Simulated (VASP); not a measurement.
# HfO2 (Fm-3m) in VASP: single point with PBE

Aim: the single point of HfO2 with PBE.

All numbers are computed with VASP 6.6.1; they aren't measurements. Logs are shortened: lines on timing, memory, paths and dates and some standing lists are left out, and cuts for length are marked.

**1. The cell of the first run**

The structure is cubic, space group Fm-3m (No. 225). The conventional cell has a = 5.098 Å, b = 5.098 Å, c = 5.098 Å, α = 90.00°, β = 90.00°, γ = 90.00°. Hf (site symmetry m-3m) has 8 O at 2.21 Å within 2.9 Å. Within 2.9 Å of O (site symmetry -43m) lie 4 Hf at 2.21 Å and 6 O at 2.55 Å.

**2. Single point, PBE**

INCAR reads:

```
SYSTEM = HfO2
ALGO = Normal
EDIFF = 1E-6
ENCUT = 600
GGA = PE
GGA_COMPAT = .FALSE.
ISIF = 2
ISMEAR = -5
LASPH = .TRUE.
LCHARG = .FALSE.
LREAL = .FALSE.
LWAVE = .FALSE.
NBANDS = 18
NELM = 120
PREC = Accurate
SIGMA = 0.05
```

KPOINTS reads:

```
k-points
0
G
  8 8 8
  0 0 0
```

POSCAR reads:

```
HfO2
1.0
    0.0000000000      2.5487984378      2.5487984378
    2.5487984378      0.0000000000      2.5487984378
    2.5487984378      2.5487984378      0.0000000000
Hf O
1 2
Direct
    0.0000000000      0.0000000000      0.0000000000
    0.7500000000      0.7500000000      0.7500000000
    0.2500000000      0.2500000000      0.2500000000
```

Potentials or basis: VASP PAW PBE potentials, release 64 (Hf_pv, O).

The run is started by

```sh
$ cat potpaw_PBE.64/Hf_pv/POTCAR potpaw_PBE.64/O/POTCAR > POTCAR
$ mpirun -np 1 vasp_std > vasp.out
```

OUTCAR:

```text
SYSTEM = HfO2
   EDIFF = 1E-6
   ENCUT = 600
   GGA = PE
   ISIF = 2
   ISMEAR = -5
   LASPH = .TRUE.
   LREAL = .FALSE.
   NELM = 120
   PREC = Accurate

 ion  position               nearest neighbor table
   1  0.000  0.000  0.000-   2 2.21   2 2.21   2 2.21   2 2.21   3 2.21   3 2.21   3 2.21   3 2.21

   2  0.750  0.750  0.750-   1 2.21   1 2.21   1 2.21   1 2.21
   3  0.250  0.250  0.250-   1 2.21   1 2.21   1 2.21   1 2.21

  LATTYP: Found a face centered cubic cell.
 ALAT       =     5.0975968756

  Lattice vectors:

 A1 = (   0.0000000000,   2.5487984378,   2.5487984378)
 A2 = (   2.5487984378,   0.0000000000,   2.5487984378)
 A3 = (   2.5487984378,   2.5487984378,   0.0000000000)

Analysis of symmetry for initial positions (statically):
=====================================================================
 Subroutine PRICEL returns:
 Original cell was already a primitive cell.

 Routine SETGRP: Setting up the symmetry group for a
 face centered cubic supercell.

 Subroutine GETGRP returns: Found 48 space group operations
 (whereof 48 operations were pure point group operations)
 out of a pool of 48 trial point group operations.

The static configuration has the point symmetry O_h .

Analysis of symmetry for dynamics (positions and initial velocities):
=====================================================================
 Subroutine PRICEL returns:
 Original cell was already a primitive cell.

 Routine SETGRP: Setting up the symmetry group for a
 face centered cubic supercell.

 Subroutine GETGRP returns: Found 48 space group operations
 (whereof 48 operations were pure point group operations)
 out of a pool of 48 trial point group operations.

The dynamic configuration has the point symmetry O_h .

 Subroutine INISYM returns: Found 48 space group operations
 (whereof 48 operations are pure point group operations),
 and found     1 'primitive' translations

----------------------------------------------------------------------------------------

                                     Primitive cell

  volume of cell :      33.1159

  direct lattice vectors                    reciprocal lattice vectors
     0.000000000  2.548798438  2.548798438    -0.196170867  0.196170867  0.196170867
     2.548798438  0.000000000  2.548798438     0.196170867 -0.196170867  0.196170867
     2.548798438  2.548798438  0.000000000     0.196170867  0.196170867 -0.196170867

  length of vectors
     3.604545318  3.604545318  3.604545318     0.339777909  0.339777909  0.339777909

  position of ions in fractional coordinates (direct lattice)
     0.000000000  0.000000000  0.000000000
     0.750000000  0.750000000  0.750000000
     0.250000000  0.250000000  0.250000000

  ion indices of the primitive-cell ions
   primitive index   ion index
                 1           1
                 2           2
                 3           3

----------------------------------------------------------------------------------------

 KPOINTS: k-points

Automatic generation of k-mesh.
 Grid dimensions read from file:
 generate k-points for:    8    8    8

 Generating k-lattice:

  Cartesian coordinates                     Fractional coordinates (reciprocal lattice)
    -0.024521358  0.024521358  0.024521358     0.125000000  0.000000000  0.000000000
     0.024521358 -0.024521358  0.024521358     0.000000000  0.125000000  0.000000000
     0.024521358  0.024521358 -0.024521358     0.000000000  0.000000000  0.125000000

  Length of vectors
     0.042472239  0.042472239  0.042472239

  Shift w.r.t. Gamma in fractional coordinates (k-lattice)
     0.000000000  0.000000000  0.000000000

 TETIRR: Found     76 inequivalent tetrahedra from     3072

 Subroutine IBZKPT returns following result:
 ===========================================

 Found     29 irreducible k-points:

 Following reciprocal coordinates:
            Coordinates               Weight
  0.000000  0.000000  0.000000      1.000000
  0.125000  0.000000  0.000000      8.000000
  0.250000  0.000000  0.000000      8.000000
  0.375000  0.000000  0.000000      8.000000
  0.500000  0.000000  0.000000      4.000000
  0.125000  0.125000  0.000000      6.000000
[... 16 lines left out ...]
  0.500000  0.250000  0.125000     48.000000
 -0.375000  0.250000  0.125000     24.000000
 [... further k-points ...]
   k-points           NKPTS =     29   k-points in BZ     NKDIM =     29   number of bands    NBANDS=     18
   number of dos      NEDOS =    301   number of ions     NIONS =      3
   total plane-waves  NPLWV =  27000
   dimension x,y,z NGX =    30 NGY =   30 NGZ =   30
   dimension x,y,z NGXF=    60 NGYF=   60 NGZF=   60
   ions per type =               1   2
   NGX,Y,Z   is equivalent  to a cutoff of  13.84, 13.84, 13.84 a.u.
   NGXF,Y,Z  is equivalent  to a cutoff of  27.67, 27.67, 27.67 a.u.
 SYSTEM =  HfO2
   PREC   = accura    normal or accurate (medium, high low for compatibility)
   ISTART =      0    job   : 0-new  1-cont  2-samecut
   ICHARG =      2    charge: 1-file 2-atom 10-const
   ISPIN  =      1    spin polarized calculation?
   LNONCOLLINEAR =      F non collinear calculations
   LSORBIT =      F    spin-orbit coupling
   LASPH  =      T    aspherical Exc in radial PAW
   ENCUT  =  600.0 eV  44.10 Ry    6.64 a.u.   7.20  7.20  7.20*2*pi/ulx,y,z
   NELM   =    120;   NELMIN=  2; NELMDL= -5     # of ELM steps
   EDIFF  = 0.1E-05   stopping-criterion for ELM
   LREAL  =      F    real-space projection
   EDIFFG = 0.1E-04   stopping-criterion for IOM
   NSW    =      0    number of steps for IOM
   IBRION =     -1    ionic relax: 0-MD 1-quasi-New 2-CG
   NFREE  =      0    steps in history (QN), initial steepest desc. (CG)
   ISIF   =      2    stress and relaxation
   ISYM   =      2    0-nonsym 1-usesym 2-fastsym
   POTIM  = 0.5000    time-step for ionic-motion
   TEBEG  =    0.0;   TEEND  =   0.0 temperature during run
   PSTRESS=    0.0 pullay stress
   NELECT =      22.0000    total number of electrons
   NUPDOWN=      -1.0000    fix difference up-down
   EMIN   =  10.00;   EMAX   =-10.00  energy-range for DOS
   EFERMI =   0.00;   METHOD = LEGACY
   ISMEAR =    -5;   SIGMA  =   0.05  broadening in eV -4-tet -1-fermi 0-gaus
   EFERMI_NEDOS =   21; number of points for ismear=-14 and -15
   IALGO  =     38    algorithm
   IMIX   =      4    mixing-type and parameters
     AMIX     =   0.40;   BMIX     =  1.00
     AMIX_MAG =   1.60;   BMIX_MAG =  1.00
  volume/ion in A,a.u.               =      11.04        74.49
  Fermi-wavevector in a.u.,A,eV,Ry     =   1.428467  2.699411 27.762935  2.040518
  Thomas-Fermi vector in A             =   2.548526
   LORBIT       =      0    0 simple, 1 ext, 2 COOP (PROOUT), +10 PAW based schemes
   GGA     = PE    functional components
   LHFCALC =     F    Hartree Fock is set to
   AEXX    =    0.0000 exact exchange contribution
   IVDW    =     0    specifies the selected vdW correction
   LEPSILON=     F    determine dielectric tensor
   LRPA    =     F    only Hartree local field effects (RPA)
 non-spin polarized calculation
 Fermi weights with tetrahedron method with Bloechl corrections
  energy-cutoff  :      600.00
  volume of cell :       33.12
 maximum number of plane-waves:      1124
 NGX is ok and might be reduce to    30
   NGX = 15   NGY = 15   NGZ = 15

 number of electron      21.9999994 magnetization

 Free energy of the ion-electron system (eV)
  ---------------------------------------------------
  ext. energy  EPLUGINS =         0.00000000
  ---------------------------------------------------
  free energy    TOTEN  =       -30.24867531 eV

  energy without entropy =      -30.24867531  energy(sigma->0) =      -30.24867531

 E-fermi :   4.2333     XC(G=0): -11.7514

 val. band max:        4.1384626376   @ k =   0.5000   0.5000   0.0000
 cond. band min:       7.8972212909   @ k =   0.5000   0.5000   0.0000
 fundamental gap:      3.7587586533
 Fermi energy:         4.2332556539

 k-point     1 :       0.0000    0.0000    0.0000
  band No.  band energies     occupation
      1     -25.6232      2.00000
      2     -25.6232      2.00000
      3     -25.6232      2.00000
      4     -14.4916      2.00000
      5     -11.5408      2.00000
      6      -1.1043      2.00000
[... 10 lines left out ...]
     17      14.3562      0.00000
     18      17.5344      0.00000

 k-point     2 :       0.1250    0.0000    0.0000
  band No.  band energies     occupation
      1     -25.6854      2.00000
      2     -25.6301      2.00000
      3     -25.6301      2.00000
      4     -14.2920      2.00000
      5     -11.7036      2.00000
      6      -0.9570      2.00000
[... 10 lines left out ...]
     17      14.1011      0.00000
     18      17.4975      0.00000

 k-point     3 :       0.2500    0.0000    0.0000
  band No.  band energies     occupation
      1     -25.8301      2.00000
      2     -25.6465      2.00000
      3     -25.6465      2.00000
      4     -13.8165      2.00000
      5     -12.0363      2.00000
      6      -0.5917      2.00000
[... 10 lines left out ...]
     17      13.6396      0.00000
     18      16.6388      0.00000

 k-point     4 :       0.3750    0.0000    0.0000
  band No.  band energies     occupation
      1     -25.9678      2.00000
      2     -25.6628      2.00000
      3     -25.6628      2.00000
      4     -13.3994      2.00000
      5     -12.2398      2.00000
      6      -0.2260      2.00000
[... 375 lines left out ...]
      4     -13.4111      2.00000
      5     -12.2828      2.00000
      6      -0.5998      2.00000
[... 10 lines left out ...]
     17      13.8363      0.00000
     18      17.1702      0.00000

 k-point    23 :       0.5000    0.2500    0.1250
  band No.  band energies     occupation
      1     -25.9417      2.00000
      2     -25.7636      2.00000
      3     -25.6859      2.00000
      4     -13.0343      2.00000
      5     -12.4406      2.00000
      6      -0.6038      2.00000
[... 10 lines left out ...]
     17      14.7781      0.00000
     18      16.9969      0.00000

 k-point    24 :      -0.3750    0.2500    0.1250
  band No.  band energies     occupation
      1     -25.9683      2.00000
      2     -25.7840      2.00000
      3     -25.6951      2.00000
      4     -12.9445      2.00000
      5     -12.4240      2.00000
      6      -0.6078      2.00000
[... 10 lines left out ...]
     17      15.0258      0.00000
     18      16.9685      0.00000

 [... further k-points ...]
[... 5 lines left out ...]
  --------------------------------------------------------------------------------------
  -------------------------------------------------------------------------------------
  Total       -0.7989952     -0.7989952     -0.7989952      0.0000000     -0.0000000      0.0000000
  in kB      -38.6561196    -38.6561196    -38.6561196      0.0000000     -0.0000000      0.0000000
  external PRESSURE =     -38.6561196 kB  Pullay stress =       0.0000000 kB

 VOLUME and BASIS-vectors are now :
 -----------------------------------------------------------------------------
  energy-cutoff  :      600.00
  volume of cell :       33.12
      direct lattice vectors                 reciprocal lattice vectors
     0.000000000  2.548798438  2.548798438    -0.196170867  0.196170867  0.196170867
     2.548798438  0.000000000  2.548798438     0.196170867 -0.196170867  0.196170867
     2.548798438  2.548798438  0.000000000     0.196170867  0.196170867 -0.196170867

 POSITION                                       TOTAL-FORCE (eV/Angst)
 -----------------------------------------------------------------------------------
      0.00000      0.00000      0.00000        -0.000000      0.000000      0.000000
      3.82320      3.82320      3.82320        -0.000000     -0.000000     -0.000000
      1.27440      1.27440      1.27440         0.000000      0.000000      0.000000
 -----------------------------------------------------------------------------------
    total drift:                                0.000000     -0.000000      0.000000

  FREE ENERGIE OF THE ION-ELECTRON SYSTEM (eV)
  ---------------------------------------------------
  free  energy   TOTEN  =       -30.2486753125 eV

  energy  without entropy=      -30.2486753125  energy(sigma->0) =      -30.24867531
```

Wall time 19 s (1 thread of AMD EPYC 7R13 (Zen 3), shared host); peak memory 0.15 GiB.

Results:

| Quantity | Value |
| --- | --- |
| Free energy | -30.2487 eV |
| Pressure | -3.9 GPa |
| Band gap on the k mesh | 3.76 eV |

Caveat: the cell stands under tension; spin-orbit coupling is left out, which moves the levels of the heavy elements. A k mesh can miss the band edges.
